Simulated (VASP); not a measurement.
# Li2S (Fm-3m) in VASP: single point with HSE06

Aim: the single point of Li2S with HSE06.

Everything below comes from runs of VASP 6.6.1. Logs are shortened: lines on timing, memory, paths and dates and some standing lists are left out, and cuts for length are marked.

## Step 1: The cell of the first run

The structure is cubic, space group Fm-3m (No. 225). The conventional cell has a = 5.691 Å, b = 5.691 Å, c = 5.691 Å, α = 90.00°, β = 90.00°, γ = 90.00°. Within 3.3 Å of Li (site symmetry -43m) lie 4 S at 2.46 Å and 6 Li at 2.85 Å. S (site symmetry m-3m) has 8 Li at 2.46 Å within 3.3 Å.

## Step 2: Single point, HSE06

POSCAR reads:

```
Li2S
1.0
    0.0000000000      2.8452944180      2.8452944180
    2.8452944180      0.0000000000      2.8452944180
    2.8452944180      2.8452944180      0.0000000000
Li S
2 1
Direct
    0.2500000000      0.2500000000      0.2500000000
    0.7500000000      0.7500000000      0.7500000000
    0.0000000000      0.0000000000      0.0000000000
```

INCAR.step1 reads:

```
SYSTEM = Li2S
PREC = Accurate
ENCUT = 650
EDIFF = 1E-5
ISMEAR = 0
SIGMA = 0.01
LREAL = .FALSE.
LASPH = .TRUE.
NELM = 120
ALGO = Normal
ISIF = 2
LWAVE = .TRUE.
LCHARG = .FALSE.
NBANDS = 13
GGA = PE
GGA_COMPAT = .FALSE.
```

INCAR.step2 reads:

```
SYSTEM = Li2S
PREC = Accurate
ENCUT = 650
EDIFF = 1E-6
ISMEAR = 0
SIGMA = 0.01
LREAL = .FALSE.
LASPH = .TRUE.
NELM = 120
ALGO = Normal
ISIF = 2
LWAVE = .FALSE.
LCHARG = .FALSE.
GGA = PE
LHFCALC = .TRUE.
HFSCREEN = 0.2079
PRECFOCK = Normal
NBANDS = 13
ISTART = 1
GGA_COMPAT = .FALSE.
```

KPOINTS reads:

```
regular mesh
0
G
  6 6 6
  0 0 0
```

Potentials or basis: VASP PAW PBE potentials, release 64 (Li_sv, S).

The run is started by

```console
cat potpaw_PBE.64/Li_sv/POTCAR potpaw_PBE.64/S/POTCAR > POTCAR
cp INCAR.step1 INCAR
mpirun -np 1 vasp_std > vasp.out
cp INCAR.step2 INCAR
mpirun -np 1 vasp_std > vasp.out
```

OUTCAR:

```text
SYSTEM = Li2S
   PREC = Accurate
   ENCUT = 650
   EDIFF = 1E-6
   ISMEAR = 0
   LREAL = .FALSE.
   LASPH = .TRUE.
   NELM = 120
   ISIF = 2
   GGA = PE
   LHFCALC = .TRUE.
   HFSCREEN = 0.2079
   PRECFOCK = Normal
   ISTART = 1

 ion  position               nearest neighbor table
   1  0.250  0.250  0.250-   3 2.46   3 2.46   3 2.46   3 2.46
   2  0.750  0.750  0.750-   3 2.46   3 2.46   3 2.46   3 2.46
   3  0.000  0.000  0.000-   2 2.46   2 2.46   2 2.46   1 2.46   2 2.46   1 2.46   1 2.46   1 2.46

  LATTYP: Found a face centered cubic cell.
 ALAT       =     5.6905888360

  Lattice vectors:

 A1 = (   0.0000000000,   2.8452944180,   2.8452944180)
 A2 = (   2.8452944180,   0.0000000000,   2.8452944180)
 A3 = (   2.8452944180,   2.8452944180,   0.0000000000)

Analysis of symmetry for initial positions (statically):
=====================================================================
 Subroutine PRICEL returns:
 Original cell was already a primitive cell.

 Routine SETGRP: Setting up the symmetry group for a
 face centered cubic supercell.

 Subroutine GETGRP returns: Found 48 space group operations
 (whereof 48 operations were pure point group operations)
 out of a pool of 48 trial point group operations.

The static configuration has the point symmetry O_h .

Analysis of symmetry for dynamics (positions and initial velocities):
=====================================================================
 Subroutine PRICEL returns:
 Original cell was already a primitive cell.

 Routine SETGRP: Setting up the symmetry group for a
 face centered cubic supercell.

 Subroutine GETGRP returns: Found 48 space group operations
 (whereof 48 operations were pure point group operations)
 out of a pool of 48 trial point group operations.

The dynamic configuration has the point symmetry O_h .

 Subroutine INISYM returns: Found 48 space group operations
 (whereof 48 operations are pure point group operations),
 and found     1 'primitive' translations

----------------------------------------------------------------------------------------

                                     Primitive cell

  volume of cell :      46.0693

  direct lattice vectors                    reciprocal lattice vectors
     0.000000000  2.845294418  2.845294418    -0.175728739  0.175728739  0.175728739
     2.845294418  0.000000000  2.845294418     0.175728739 -0.175728739  0.175728739
     2.845294418  2.845294418  0.000000000     0.175728739  0.175728739 -0.175728739

  length of vectors
     4.023853955  4.023853955  4.023853955     0.304371104  0.304371104  0.304371104

  position of ions in fractional coordinates (direct lattice)
     0.250000000  0.250000000  0.250000000
     0.750000000  0.750000000  0.750000000
     0.000000000  0.000000000  0.000000000

  ion indices of the primitive-cell ions
   primitive index   ion index
                 1           1
                 2           2
                 3           3

----------------------------------------------------------------------------------------

 KPOINTS: regular mesh

Automatic generation of k-mesh.
 Grid dimensions read from file:
 generate k-points for:    6    6    6

 Generating k-lattice:

  Cartesian coordinates                     Fractional coordinates (reciprocal lattice)
    -0.029288123  0.029288123  0.029288123     0.166666667  0.000000000  0.000000000
     0.029288123 -0.029288123  0.029288123     0.000000000  0.166666667  0.000000000
     0.029288123  0.029288123 -0.029288123     0.000000000  0.000000000  0.166666667

  Length of vectors
     0.050728517  0.050728517  0.050728517

  Shift w.r.t. Gamma in fractional coordinates (k-lattice)
     0.000000000  0.000000000  0.000000000

 Subroutine IBZKPT returns following result:
 ===========================================

 Found     16 irreducible k-points:

 Following reciprocal coordinates:
            Coordinates               Weight
  0.000000  0.000000  0.000000      1.000000
  0.166667  0.000000  0.000000      8.000000
  0.333333  0.000000  0.000000      8.000000
  0.500000  0.000000  0.000000      4.000000
  0.166667  0.166667  0.000000      6.000000
  0.333333  0.166667  0.000000     24.000000
[... 8 lines left out ...]
 -0.333333  0.333333  0.166667     24.000000
 -0.333333  0.500000  0.166667     12.000000
   k-points           NKPTS =     16   k-points in BZ     NKDIM =    216   number of bands    NBANDS=     13
   number of dos      NEDOS =    301   number of ions     NIONS =      3
   total plane-waves  NPLWV =  46656
   dimension x,y,z NGX =    36 NGY =   36 NGZ =   36
   dimension x,y,z NGXF=    72 NGYF=   72 NGZF=   72
   ions per type =               2   1
   NGX,Y,Z   is equivalent  to a cutoff of  14.87, 14.87, 14.87 a.u.
   NGXF,Y,Z  is equivalent  to a cutoff of  29.75, 29.75, 29.75 a.u.
 SYSTEM =  Li2S
   PREC   = accura    normal or accurate (medium, high low for compatibility)
   ISTART =      1    job   : 0-new  1-cont  2-samecut
   ICHARG =      0    charge: 1-file 2-atom 10-const
   ISPIN  =      1    spin polarized calculation?
   LNONCOLLINEAR =      F non collinear calculations
   LSORBIT =      F    spin-orbit coupling
   LASPH  =      T    aspherical Exc in radial PAW
   ENCUT  =  650.0 eV  47.77 Ry    6.91 a.u.   8.36  8.36  8.36*2*pi/ulx,y,z
   NELM   =    120;   NELMIN=  2; NELMDL=  0     # of ELM steps
   EDIFF  = 0.1E-05   stopping-criterion for ELM
   LREAL  =      F    real-space projection
   EDIFFG = 0.1E-04   stopping-criterion for IOM
   NSW    =      0    number of steps for IOM
   IBRION =     -1    ionic relax: 0-MD 1-quasi-New 2-CG
   NFREE  =      0    steps in history (QN), initial steepest desc. (CG)
   ISIF   =      2    stress and relaxation
   ISYM   =      3    0-nonsym 1-usesym 2-fastsym
   POTIM  = 0.5000    time-step for ionic-motion
   TEBEG  =    0.0;   TEEND  =   0.0 temperature during run
   PSTRESS=    0.0 pullay stress
   NELECT =      12.0000    total number of electrons
   NUPDOWN=      -1.0000    fix difference up-down
   EMIN   =  10.00;   EMAX   =-10.00  energy-range for DOS
   EFERMI =   0.00;   METHOD = LEGACY
   ISMEAR =     0;   SIGMA  =   0.01  broadening in eV -4-tet -1-fermi 0-gaus
   EFERMI_NEDOS =   21; number of points for ismear=-14 and -15
   IALGO  =     38    algorithm
   IMIX   =      1    mixing-type and parameters
     AMIX     =   0.40;   BMIX     =  1.00
     AMIX_MAG =   1.60;   BMIX_MAG =  1.00
  volume/ion in A,a.u.               =      15.36       103.63
  Fermi-wavevector in a.u.,A,eV,Ry     =   1.045518  1.975742 14.872626  1.093107
  Thomas-Fermi vector in A             =   2.180317
   LORBIT       =      0    0 simple, 1 ext, 2 COOP (PROOUT), +10 PAW based schemes
   GGA     = PE    functional components
   LHFCALC =     T    Hartree Fock is set to
   PRECFOCK=normal    Normal, Fast or Accurate (Low or Medium for compatibility)
   ENCUT4O =  -1.0   cutoff for four orbital integrals eV
   NKREDX  =     1    reduce k-point grid by
   NKREDY  =     1    reduce k-point grid by
   NKREDZ  =     1    reduce k-point grid by
   AEXX    =    0.2500 exact exchange contribution
   HFSCREEN=    0.2079 screening length (either q_TF or 0.3 A-1)
   HFSCREENC=   0.2079 screening length for correlation (either q_TF or 0.3 A-1)
   ENCUTFOCK=  -1.0 apply spherical cutoff to Coloumb kernel
   IVDW    =     0    specifies the selected vdW correction
   LEPSILON=     F    determine dielectric tensor
   LRPA    =     F    only Hartree local field effects (RPA)
 non-spin polarized calculation
 Gauss-broadening in eV      SIGMA  =   0.01
  energy-cutoff  :      650.00
  volume of cell :       46.07
 maximum number of plane-waves:      1759
 NGX is ok and might be reduce to    36

 number of electron      11.9999998 magnetization

 Free energy of the ion-electron system (eV)
  ---------------------------------------------------
  ext. energy  EPLUGINS =         0.00000000
  ---------------------------------------------------
  free energy    TOTEN  =       -13.51716530 eV

  energy without entropy =      -13.51716530  energy(sigma->0) =      -13.51716530

 E-fermi :   0.8386     XC(G=0):  -7.1206

 val. band max:        0.7719959091   @ k =   0.0000   0.0000   0.0000
 cond. band min:       5.1020133688   @ k =   0.5000   0.5000   0.0000
 fundamental gap:      4.3300174597
 Fermi energy:         0.8386186293

 k-point     1 :       0.0000    0.0000    0.0000
  band No.  band energies     occupation
      1     -46.3721      2.00000
      2     -46.3280      2.00000
      3     -11.4185      2.00000
      4       0.7720      2.00000
      5       0.7720      2.00000
      6       0.7720      2.00000
      7       6.1179      0.00000
      8       8.1620      0.00000
      9       8.1620      0.00000
     10       8.1620      0.00000
     11      13.2948      0.00000
     12      13.2948      0.00000
     13      14.5247      0.00000

 k-point     2 :       0.1667    0.0000    0.0000
  band No.  band energies     occupation
      1     -46.3690      2.00000
      2     -46.3305      2.00000
      3     -11.3059      2.00000
      4      -0.2476      2.00000
      5       0.6151      2.00000
      6       0.6151      2.00000
      7       6.8106      0.00000
      8       8.5551      0.00000
      9       8.5551      0.00000
     10       8.7986      0.00000
     11      11.9919      0.00000
     12      11.9919      0.00000
     13      14.7850      0.00000

 k-point     3 :       0.3333    0.0000    0.0000
  band No.  band energies     occupation
      1     -46.3603      2.00000
      2     -46.3379      2.00000
      3     -11.0574      2.00000
      4      -1.7539      2.00000
      5       0.3415      2.00000
      6       0.3415      2.00000
      7       7.6668      0.00000
      8       8.6889      0.00000
      9       8.6889      0.00000
     10       9.9677      0.00000
     11      12.5336      0.00000
     12      12.5336      0.00000
     13      15.5645      0.00000

 k-point     4 :       0.5000    0.0000    0.0000
  band No.  band energies     occupation
      1     -46.3490      2.00000
      2     -46.3486      2.00000
      3     -10.9188      2.00000
      4      -2.3852      2.00000
      5       0.2204      2.00000
      6       0.2204      2.00000
      7       8.0504      0.00000
      8       8.4884      0.00000
      9       8.4884      0.00000
     10      10.4216      0.00000
     11      15.0540      0.00000
     12      15.0540      0.00000
     13      15.3009      0.00000

 k-point     5 :       0.1667    0.1667    0.0000
  band No.  band energies     occupation
      1     -46.3682      2.00000
      2     -46.3311      2.00000
      3     -11.2693      2.00000
      4      -0.0540      2.00000
      5       0.2999      2.00000
      6       0.2999      2.00000
      7       6.8745      0.00000
      8       8.3680      0.00000
      9       9.0681      0.00000
     10       9.0681      0.00000
     11      10.8178      0.00000
     12      13.7668      0.00000
     13      15.5075      0.00000
[... 129 lines left out ...]
 k-point    14 :       0.5000    0.3333    0.1667
  band No.  band energies     occupation
      1     -46.3562      2.00000
      2     -46.3412      2.00000
      3     -10.8935      2.00000
      4      -1.6042      2.00000
      5      -0.7382      2.00000
      6      -0.2070      2.00000
      7       7.1568      0.00000
      8       9.1337      0.00000
      9       9.7017      0.00000
     10      11.4222      0.00000
     11      11.9697      0.00000
     12      14.6329      0.00000
     13      16.3562      0.00000

 k-point    15 :      -0.3333    0.3333    0.1667
  band No.  band energies     occupation
      1     -46.3486      2.00000
      2     -46.3484      2.00000
      3     -10.8008      2.00000
      4      -1.8033      2.00000
      5      -0.9275      2.00000
      6      -0.4953      2.00000
      7       7.4623      0.00000
      8       8.8867      0.00000
      9      11.0668      0.00000
     10      11.5903      0.00000
     11      11.8871      0.00000
     12      13.9703      0.00000
     13      15.6414      0.00000

 k-point    16 :      -0.3333    0.5000    0.1667
  band No.  band energies     occupation
      1     -46.3522      2.00000
      2     -46.3446      2.00000
      3     -10.7627      2.00000
      4      -1.4440      2.00000
      5      -1.0290      2.00000
      6      -1.0155      2.00000
      7       6.4474      0.00000
      8       9.9326      0.00000
      9      10.4132      0.00000
     10      12.2210      0.00000
     11      13.7324      0.00000
     12      14.6992      0.00000
     13      14.9049      0.00000

------------------------ aborting loop because EDIFF is reached ----------------------------------------

  FORCE on cell =-STRESS in cart. coord.  units (eV):
  Direction    XX          YY          ZZ          XY          YZ          ZX
  --------------------------------------------------------------------------------------
  -------------------------------------------------------------------------------------
  Total       -0.1700653     -0.1700653     -0.1700653      0.0000000      0.0000000      0.0000000
  in kB       -5.9144529     -5.9144529     -5.9144529      0.0000000      0.0000000      0.0000000
  external PRESSURE =      -5.9144529 kB  Pullay stress =       0.0000000 kB

 VOLUME and BASIS-vectors are now :
 -----------------------------------------------------------------------------
  energy-cutoff  :      650.00
  volume of cell :       46.07
      direct lattice vectors                 reciprocal lattice vectors
     0.000000000  2.845294418  2.845294418    -0.175728739  0.175728739  0.175728739
     2.845294418  0.000000000  2.845294418     0.175728739 -0.175728739  0.175728739
     2.845294418  2.845294418  0.000000000     0.175728739  0.175728739 -0.175728739

 POSITION                                       TOTAL-FORCE (eV/Angst)
 -----------------------------------------------------------------------------------
      1.42265      1.42265      1.42265        -0.000000     -0.000000      0.000000
      4.26794      4.26794      4.26794         0.000000      0.000000     -0.000000
      0.00000      0.00000      0.00000        -0.000000      0.000000     -0.000000
 -----------------------------------------------------------------------------------
    total drift:                                0.000000      0.000000      0.000000

  FREE ENERGIE OF THE ION-ELECTRON SYSTEM (eV)
  ---------------------------------------------------
  free  energy   TOTEN  =       -13.5171653030 eV

  energy  without entropy=      -13.5171653030  energy(sigma->0) =      -13.51716530
```

It took 61 min on 1 thread of Oxide Virtual Turin-like, shared host; peak memory 0.29 GiB.

Results:

| Quantity | Value |
| --- | --- |
| Free energy | -13.5172 eV |
| Pressure | -0.6 GPa |
| Band gap on the k mesh | 4.33 eV (least direct gap 5.35 eV) |

Caveat: the PAW data sets were made with another functional, which shifts forces and pressure a little. A k mesh can miss the band edges.
